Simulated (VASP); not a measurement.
# C (Im-3m) in VASP: notebook

Runs on C. Level: PBE. Tasks: single point.

Program: VASP 6.6.1. These are calculated values, not measurements. Logs are shortened: lines on timing, memory, paths and dates and some standing lists are left out, and cuts for length are marked.

**1. The cell of the first run**

It takes space group Im-3m (No. 229, cubic). The conventional cell has a = 2.368 Å, b = 2.368 Å, c = 2.368 Å, α = 90.00°, β = 90.00°, γ = 90.00°. C (site symmetry m-3m) has 14 C at 2.05 to 2.37 Å within 2.7 Å.

**2. Single point, PBE**

Input file INCAR:

```
SYSTEM = C
  ALGO = Normal
  EDIFF = 1E-6
  ENCUT = 600
  GGA = PE
  GGA_COMPAT = .FALSE.
  ISIF = 2
  ISMEAR = 1
  LASPH = .TRUE.
  LCHARG = .TRUE.
  LELF = .TRUE.
  LREAL = .FALSE.
  LVHAR = .TRUE.
  LWAVE = .FALSE.
  NBANDS = 8
  NELM = 120
  PREC = Accurate
  SIGMA = 0.15
```

Input file KPOINTS:

```
k-points
0
G
  16 16 16
  0 0 0
```

Input file POSCAR:

```
C
1.0
   -1.1840705551      1.1840705551      1.1840705551
    1.1840705551     -1.1840705551      1.1840705551
    1.1840705551      1.1840705551     -1.1840705551
C
1
Direct
    0.0000000000      0.0000000000      0.0000000000
```

Potentials or basis: VASP PAW PBE potentials, release 64 (C).

Launch:

```bash
> cat potpaw_PBE.64/C/POTCAR > POTCAR
> mpirun -np 1 vasp_std > vasp.out
```

OUTCAR:

```text
SYSTEM = C
   EDIFF = 1E-6
   ENCUT = 600
   GGA = PE
   ISIF = 2
   ISMEAR = 1
   LASPH = .TRUE.
   LREAL = .FALSE.
   NELM = 120
   PREC = Accurate

 ion  position               nearest neighbor table
   1  0.000  0.000  0.000-

  LATTYP: Found a body centered cubic cell.
 ALAT       =     2.3681411102

  Lattice vectors:

 A1 = (  -1.1840705551,   1.1840705551,   1.1840705551)
 A2 = (   1.1840705551,  -1.1840705551,   1.1840705551)
 A3 = (   1.1840705551,   1.1840705551,  -1.1840705551)

Analysis of symmetry for initial positions (statically):
=====================================================================
 Subroutine PRICEL returns:
 Original cell was already a primitive cell.

 Routine SETGRP: Setting up the symmetry group for a
 body centered cubic supercell.

 Subroutine GETGRP returns: Found 48 space group operations
 (whereof 48 operations were pure point group operations)
 out of a pool of 48 trial point group operations.

The static configuration has the point symmetry O_h .

Analysis of symmetry for dynamics (positions and initial velocities):
=====================================================================
 Subroutine PRICEL returns:
 Original cell was already a primitive cell.

 Routine SETGRP: Setting up the symmetry group for a
 body centered cubic supercell.

 Subroutine GETGRP returns: Found 48 space group operations
 (whereof 48 operations were pure point group operations)
 out of a pool of 48 trial point group operations.

The dynamic configuration has the point symmetry O_h .

 Subroutine INISYM returns: Found 48 space group operations
 (whereof 48 operations are pure point group operations),
 and found     1 'primitive' translations

----------------------------------------------------------------------------------------

                                     Primitive cell

  volume of cell :       6.6404

  direct lattice vectors                    reciprocal lattice vectors
    -1.184070555  1.184070555  1.184070555     0.000000000  0.422272134  0.422272134
     1.184070555 -1.184070555  1.184070555     0.422272134  0.000000000  0.422272134
     1.184070555  1.184070555 -1.184070555     0.422272134  0.422272134  0.000000000

  length of vectors
     2.050870361  2.050870361  2.050870361     0.597182979  0.597182979  0.597182979

  position of ions in fractional coordinates (direct lattice)
     0.000000000  0.000000000  0.000000000

  ion indices of the primitive-cell ions
   primitive index   ion index
                 1           1

----------------------------------------------------------------------------------------

 KPOINTS: k-points

Automatic generation of k-mesh.
 Grid dimensions read from file:
 generate k-points for:   16   16   16

 Generating k-lattice:

  Cartesian coordinates                     Fractional coordinates (reciprocal lattice)
     0.000000000  0.026392008  0.026392008     0.062500000  0.000000000  0.000000000
     0.026392008  0.000000000  0.026392008     0.000000000  0.062500000  0.000000000
     0.026392008  0.026392008  0.000000000     0.000000000  0.000000000  0.062500000

  Length of vectors
     0.037323936  0.037323936  0.037323936

  Shift w.r.t. Gamma in fractional coordinates (k-lattice)
     0.000000000  0.000000000  0.000000000

 Subroutine IBZKPT returns following result:
 ===========================================

 Found    145 irreducible k-points:

 Following reciprocal coordinates:
            Coordinates               Weight
  0.000000  0.000000  0.000000      1.000000
  0.062500  0.000000  0.000000     12.000000
  0.125000  0.000000  0.000000     12.000000
  0.187500  0.000000  0.000000     12.000000
  0.250000  0.000000  0.000000     12.000000
  0.312500  0.000000  0.000000     12.000000
[... 16 lines left out ...]
  0.187500  0.187500  0.000000     24.000000
  0.250000  0.187500 -0.000000     48.000000
 [... further k-points ...]
   k-points           NKPTS =    145   k-points in BZ     NKDIM =    145   number of bands    NBANDS=      8
   number of dos      NEDOS =    301   number of ions     NIONS =      1
   total plane-waves  NPLWV =   4096
   dimension x,y,z NGX =    16 NGY =   16 NGZ =   16
   dimension x,y,z NGXF=    32 NGYF=   32 NGZF=   32
   ions per type =               1
   NGX,Y,Z   is equivalent  to a cutoff of  12.97, 12.97, 12.97 a.u.
   NGXF,Y,Z  is equivalent  to a cutoff of  25.94, 25.94, 25.94 a.u.
 SYSTEM =  C
   PREC   = accura    normal or accurate (medium, high low for compatibility)
   ISTART =      0    job   : 0-new  1-cont  2-samecut
   ICHARG =      2    charge: 1-file 2-atom 10-const
   ISPIN  =      1    spin polarized calculation?
   LNONCOLLINEAR =      F non collinear calculations
   LSORBIT =      F    spin-orbit coupling
   LASPH  =      T    aspherical Exc in radial PAW
   ENCUT  =  600.0 eV  44.10 Ry    6.64 a.u.   4.10  4.10  4.10*2*pi/ulx,y,z
   NELM   =    120;   NELMIN=  2; NELMDL= -5     # of ELM steps
   EDIFF  = 0.1E-05   stopping-criterion for ELM
   LREAL  =      F    real-space projection
   EDIFFG = 0.1E-04   stopping-criterion for IOM
   NSW    =      0    number of steps for IOM
   IBRION =     -1    ionic relax: 0-MD 1-quasi-New 2-CG
   NFREE  =      0    steps in history (QN), initial steepest desc. (CG)
   ISIF   =      2    stress and relaxation
   ISYM   =      2    0-nonsym 1-usesym 2-fastsym
   POTIM  = 0.5000    time-step for ionic-motion
   TEBEG  =    0.0;   TEEND  =   0.0 temperature during run
   PSTRESS=    0.0 pullay stress
   NELECT =       4.0000    total number of electrons
   NUPDOWN=      -1.0000    fix difference up-down
   EMIN   =  10.00;   EMAX   =-10.00  energy-range for DOS
   EFERMI =   0.00;   METHOD = LEGACY
   ISMEAR =     1;   SIGMA  =   0.15  broadening in eV -4-tet -1-fermi 0-gaus
   EFERMI_NEDOS =   21; number of points for ismear=-14 and -15
   IALGO  =     38    algorithm
   IMIX   =      4    mixing-type and parameters
     AMIX     =   0.40;   BMIX     =  1.00
     AMIX_MAG =   1.60;   BMIX_MAG =  1.00
  volume/ion in A,a.u.               =       6.64        44.81
  Fermi-wavevector in a.u.,A,eV,Ry     =   1.382602  2.612739 26.008746  1.911589
  Thomas-Fermi vector in A             =   2.507278
   LORBIT       =      0    0 simple, 1 ext, 2 COOP (PROOUT), +10 PAW based schemes
   GGA     = PE    functional components
   LHFCALC =     F    Hartree Fock is set to
   AEXX    =    0.0000 exact exchange contribution
   IVDW    =     0    specifies the selected vdW correction
   LEPSILON=     F    determine dielectric tensor
   LRPA    =     F    only Hartree local field effects (RPA)
 non-spin polarized calculation
 Methfessel and Paxton  Order N= 1 SIGMA  =   0.15
  energy-cutoff  :      600.00
  volume of cell :        6.64
 maximum number of plane-waves:       236
   NGX =  9   NGY =  9   NGZ =  9

 number of electron       4.0000000 magnetization

 Free energy of the ion-electron system (eV)
  ---------------------------------------------------
  ext. energy  EPLUGINS =         0.00000000
  ---------------------------------------------------
  free energy    TOTEN  =        -4.86673676 eV

  energy without entropy =       -4.86624601  energy(sigma->0) =       -4.86657318

 E-fermi :   8.5821     XC(G=0): -13.1558

 val. band max:        8.5648321811   @ k =  -0.4375   0.4375   0.3125
 cond. band min:       8.5962972763   @ k =  -0.3125   0.3125   0.0625
 fundamental gap:      0.0314650952
 Fermi energy:         8.5821001264

 k-point     1 :       0.0000    0.0000    0.0000
  band No.  band energies     occupation
      1     -11.1105      2.00000
      2      17.7083      0.00000
      3      17.7083      0.00000
      4      17.7083      0.00000
      5      41.9140      0.00000
      6      41.9140      0.00000
      7      41.9140      0.00000
      8      44.2228      0.00000

 k-point     2 :       0.0625    0.0000    0.0000
  band No.  band energies     occupation
      1     -10.9347      2.00000
      2      17.2777      0.00000
      3      17.4633      0.00000
      4      17.6585      0.00000
      5      40.5565      0.00000
      6      40.6928      0.00000
      7      42.5329      0.00000
      8      44.2353      0.00000

 k-point     3 :       0.1250    0.0000    0.0000
  band No.  band energies     occupation
      1     -10.4083      2.00000
      2      16.0055      0.00000
      3      16.8108      0.00000
      4      17.5143      0.00000
      5      37.4778      0.00000
      6      38.5278      0.00000
      7      43.8151      0.00000
      8      44.1903      0.00000

 k-point     4 :       0.1875    0.0000    0.0000
  band No.  band energies     occupation
      1      -9.5330      2.00000
      2      13.9795      0.00000
      3      15.9354      0.00000
      4      17.2926      0.00000
      5      34.8194      0.00000
      6      36.4482      0.00000
      7      43.1769      0.00000
      8      44.1488      0.00000

 k-point     5 :       0.2500    0.0000    0.0000
  band No.  band energies     occupation
      1      -8.3127      2.00000
      2      11.3890     -0.00000
      3      15.0206      0.00000
      4      17.0237      0.00000
      5      32.9144      0.00000
      6      34.6771      0.00000
      7      43.1431      0.00000
      8      44.0970      0.00000

 k-point     6 :       0.3125    0.0000    0.0000
  band No.  band energies     occupation
      1      -6.7536      2.00000
      2       8.4830      1.89054
      3      14.2022      0.00000
      4      16.7490      0.00000
      5      31.6563      0.00000
      6      33.2757      0.00000
      7      43.6506      0.00000
      8      44.0363      0.00000

 k-point     7 :       0.3750    0.0000    0.0000
  band No.  band energies     occupation
      1      -4.8655      2.00000
      2       5.4885      2.00000
      3      13.5677      0.00000
      4      16.5127      0.00000
      5      30.8842      0.00000
      6      32.2661      0.00000
      7      43.9768      0.00000
      8      44.5525      0.00000

 k-point     8 :       0.4375    0.0000    0.0000
  band No.  band energies     occupation
      1      -2.6657      2.00000
      2       2.5710      2.00000
      3      13.1691      0.00000
      4      16.3537      0.00000
      5      30.4708      0.00000
      6      31.6577      0.00000
      7      43.9324      0.00000
      8      45.5352      0.00000

 k-point     9 :       0.5000    0.0000    0.0000
  band No.  band energies     occupation
      1      -0.3187      2.00000
      2      -0.0234      2.00000
      3      13.0335      0.00000
      4      16.2977      0.00000
      5      30.3412      0.00000
      6      31.4545      0.00000
      7      43.9166      0.00000
      8      46.0067      0.00000

 k-point    10 :       0.0625    0.0625    0.0000
  band No.  band energies     occupation
      1     -10.5836      2.00000
      2      16.4349      0.00000
      3      17.1211      0.00000
      4      17.4400      0.00000
      5      38.4978      0.00000
      6      38.9669      0.00000
      7      43.2922      0.00000
      8      43.4537      0.00000
[... 78 lines left out ...]
 k-point    18 :       0.1875    0.1250   -0.0000
  band No.  band energies     occupation
      1      -7.7914      2.00000
      2      11.4056     -0.00000
      3      13.7430      0.00000
      4      16.2730      0.00000
      5      33.2490      0.00000
      6      34.4391      0.00000
      7      42.7968      0.00000
      8      43.9212      0.00000

 k-point    19 :       0.2500    0.1250    0.0000
  band No.  band energies     occupation
      1      -6.2361      2.00000
      2       8.7771     -0.06935
      3      12.6613      0.00000
      4      15.8806      0.00000
      5      32.4125      0.00000
      6      33.7524      0.00000
      7      42.4780      0.00000
      8      44.6490      0.00000

 k-point    20 :       0.3125    0.1250    0.0000
  band No.  band energies     occupation
      1      -4.3535      2.00000
      2       5.8976      2.00000
      3      11.9079      0.00000
      4      15.5569      0.00000
      5      31.8496      0.00000
      6      33.3674      0.00000
      7      42.3213      0.00000
      8      45.3372      0.00000

 k-point    21 :       0.3750    0.1250    0.0000
  band No.  band energies     occupation
      1      -2.1609      2.00000
      2       3.0302      2.00000
      3      11.4580     -0.00000
      4      15.3429      0.00000
      5      31.5172      0.00000
      6      33.1863      0.00000
      7      42.2830      0.00000
      8      45.8954      0.00000

 k-point    22 :       0.4375    0.1250   -0.0000
  band No.  band energies     occupation
      1       0.2297      2.00000
      2       0.4034      2.00000
      3      11.3079     -0.00000
      4      15.2681      0.00000
      5      31.4063      0.00000
      6      33.1347      0.00000
      7      42.2821      0.00000
      8      46.1312      0.00000

 k-point    23 :       0.1875    0.1875    0.0000
  band No.  band energies     occupation
      1      -6.4081      2.00000
      2       9.9284     -0.00000
      3      11.7463      0.00000
      4      15.7443      0.00000
      5      33.0897      0.00000
      6      33.7539      0.00000
      7      42.7943      0.00000
      8      44.0289      0.00000

 k-point    24 :       0.2500    0.1875   -0.0000
  band No.  band energies     occupation
      1      -4.6935      2.00000
      2       7.7136      2.00000
      3      10.3045     -0.00000
      4      15.3214      0.00000
      5      32.8963      0.00000
      6      33.6421      0.00000
      7      42.0261      0.00000
      8      45.1211      0.00000

 [... further k-points ...]
[... 5 lines left out ...]
  --------------------------------------------------------------------------------------
  -------------------------------------------------------------------------------------
  Total       -0.0051810     -0.0051810     -0.0051810     -0.0000000     -0.0000000      0.0000000
  in kB       -1.2500500     -1.2500500     -1.2500500     -0.0000000     -0.0000000      0.0000000
  external PRESSURE =      -1.2500500 kB  Pullay stress =       0.0000000 kB

 VOLUME and BASIS-vectors are now :
 -----------------------------------------------------------------------------
  energy-cutoff  :      600.00
  volume of cell :        6.64
      direct lattice vectors                 reciprocal lattice vectors
    -1.184070555  1.184070555  1.184070555     0.000000000  0.422272134  0.422272134
     1.184070555 -1.184070555  1.184070555     0.422272134  0.000000000  0.422272134
     1.184070555  1.184070555 -1.184070555     0.422272134  0.422272134  0.000000000

 POSITION                                       TOTAL-FORCE (eV/Angst)
 -----------------------------------------------------------------------------------
      0.00000      0.00000      0.00000         0.000000     -0.000000      0.000000
 -----------------------------------------------------------------------------------
    total drift:                                0.000000      0.000000      0.000000

  FREE ENERGIE OF THE ION-ELECTRON SYSTEM (eV)
  ---------------------------------------------------
  free  energy   TOTEN  =        -4.8667367552 eV

  energy  without entropy=       -4.8662460149  energy(sigma->0) =       -4.86657318
```

It took 5 s on 1 thread of AMD EPYC 7R43 (Zen 3), shared host; peak memory 0.08 GiB.

What came out:

```
Free energy            : -4.8667 eV
Pressure               : -0.1 GPa
Band gap on the k mesh : zero (band 2 reaches 17.71 eV, above the bottom of band 3 at 3.66 eV)
```

[end of part 1 of 2]
